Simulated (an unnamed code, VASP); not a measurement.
## BN: VASP beside the unnamed code

```
B N
1.0
     1.80260   -1.80260    0.00000
     1.80260    0.00000   -1.80260
     7.81128    7.06019    6.75976
B N
6 6
Cartesian
  2.8539 1.0513 1.0513
  2.8539 -0.7513 -0.7513
  2.8539 2.8539 2.8539
  6.4591 4.6565 4.6565
  6.4591 2.8539 2.8539
  8.2617 6.4591 4.6565
  5.5578 1.9526 1.9526
  5.5578 0.1500 0.1500
  5.5578 3.7552 3.7552
  9.1630 5.5578 5.5578
  5.5578 5.5578 5.5578
  1.9526 0.1500 0.1500
```

Alike in both runs: task single point; functional PBEsol; k mesh 10 × 10 × 2; occupations gaussian, width 0.05 eV; no spin polarisation.

|  | VASP | unnamed code |
| --- | --- | --- |
| version | VASP 6.6.1 | unnamed code |
| potentials or method | VASP PAW PBE potentials, release 64 (B, N) | scalar-relativistic, plane waves, PAW |
| plane-wave cutoff (eV) | 600 | 520 |
| valence electrons in the cell | 48 | 48 |

VASP gave:

```
gap on the k mesh at the Fermi level (eV)                     : 2.81
least direct gap on the mesh (eV)                             : 3.98
pressure (GPa)                                                : 1.2
traceless stress, the component that is largest in VASP (GPa) : -18.24
rms of the force components (eV/Å)                            : 0.825
```

What did the unnamed code give for the same quantities?

gap on the k mesh at the Fermi level (eV): 2.81; least direct gap on the mesh (eV): 3.99; pressure (GPa): 0.8; traceless stress, the component that is largest in VASP (GPa): -18.23; rms of the force components (eV/Å): 0.827.

VASP's potentials were made for PBE, not for PBEsol, and the unnamed code warns of the same on its side. Atom by atom the forces differ by 0.005 eV/Å (rms over components).

Cost of the runs:

|  | VASP | unnamed code |
| --- | --- | --- |
| wall time | not given | 33 s |
| run on | 1 core | 2 threads |
| processor | virtual AMD Turin | Arm Neoverse N1 |
| launch command | `mpirun -np 1 vasp_std > vasp.out` | `dft run input.yaml --threads 2 --pin off --max-ram 4096MiB --backend cpu --events-out ev --progress --plain --runs-dir out` |

Each run was timed once on a shared host, so it is rough. A run may also have computed things that aren't shown. The unnamed code was a development build.
